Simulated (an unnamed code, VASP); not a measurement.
**C in VASP and in the unnamed code**

Contents of INCAR:

```
SYSTEM = C
PREC = Accurate
ENCUT = 520
EDIFF = 1E-6
ISMEAR = 0
SIGMA = 0.05
LREAL = .FALSE.
LASPH = .TRUE.
NELM = 60
ALGO = Normal
ISIF = 2
LWAVE = .FALSE.
LCHARG = .FALSE.
GGA = PS
IVDW = 12
NBANDS = 11
```

The input KPOINTS:

```
regular mesh
0
G
  15 15 15
  0 0 0
```

File POSCAR:

```
C
1.0
    1.2597722633      0.7273298553      3.3650427020
   -1.2597722633      0.7273298553      3.3650427020
    0.0000000000     -1.4546597106      3.3650427021
C
2
Direct
    0.1665836162      0.1665836162      0.1665836162
    0.8334163838      0.8334163838      0.8334163838
```

Input for the unnamed code:

```yaml
crystal:
  lattice:
    - [1.2597722633, 0.7273298553, 3.365042702]
    - [-1.2597722633, 0.7273298553, 3.365042702]
    - [0.0, -1.4546597106, 3.3650427021]
  atoms:
    - { symbol: C, position: [0.1665836162, 0.1665836162, 0.1665836162] }
    - { symbol: C, position: [0.8334163838, 0.8334163838, 0.8334163838] }
basis:
  ecutwfc: 520.0
kpoints:
  mp_grid: { grid: [15, 15, 15] }
hamiltonian:
  xc: pbesol
  pseudopotentials: { kind: paw, paw: { folder: soft_1 } }
  dispersion: d3bj
scf:
  occupations: { method: gaussian, width: 0.05 }
output:
  forces: true
  stress: true
  eigenvalues: true
```

Change from the starting cell: mode 5 frozen in at +0.000 Å, equal normal strain along x, y and z +0.0250.

Alike in both runs: task single point; functional PBEsol; dispersion D3(BJ); k mesh 15 × 15 × 15; occupations gaussian, width 0.05 eV; no spin polarisation.

|  | VASP | unnamed code |
| --- | --- | --- |
| version | VASP 6.6.1 | unnamed code |
| potentials or method | VASP PAW PBE potentials, release 64 (C) | scalar-relativistic, plane waves, PAW |
| plane-wave cutoff (eV) | 520 | 520 |
| valence electrons in the cell | 8 | 8 |

The unnamed code gave:

```
gap on the k mesh at the Fermi level (eV)                     : 0.68
least direct gap on the mesh (eV)                             : 0.68
pressure (GPa)                                                : -19.4
traceless stress, the component that is largest in VASP (GPa) : 18.79
```

What did VASP give for the same quantities?

gap on the k mesh at the Fermi level (eV): 0.68; least direct gap on the mesh (eV): 0.68; pressure (GPa): -18.8; traceless stress, the component that is largest in VASP (GPa): 18.07.

VASP's potentials were made for PBE, not for PBEsol, and the unnamed code warns of the same on its side.

Run times:

|  | VASP | unnamed code |
| --- | --- | --- |
| wall time | not given | 3.9 s |
| run on | 1 core | 1 thread |
| processor | Intel Xeon 6975P-C (Granite Rapids) | AMD EPYC 7R43 (Zen 3) |
| launch command | `mpirun -np 1 vasp_std > vasp.out` | `dft run input.yaml --threads 1 --pin off --max-ram 2048MiB --backend cpu --events-out ev --progress --plain --runs-dir out` |

Each time is that of a single run on a host shared with other jobs, which can slow it. A run may also have computed things that aren't shown. The unnamed code was a development build.
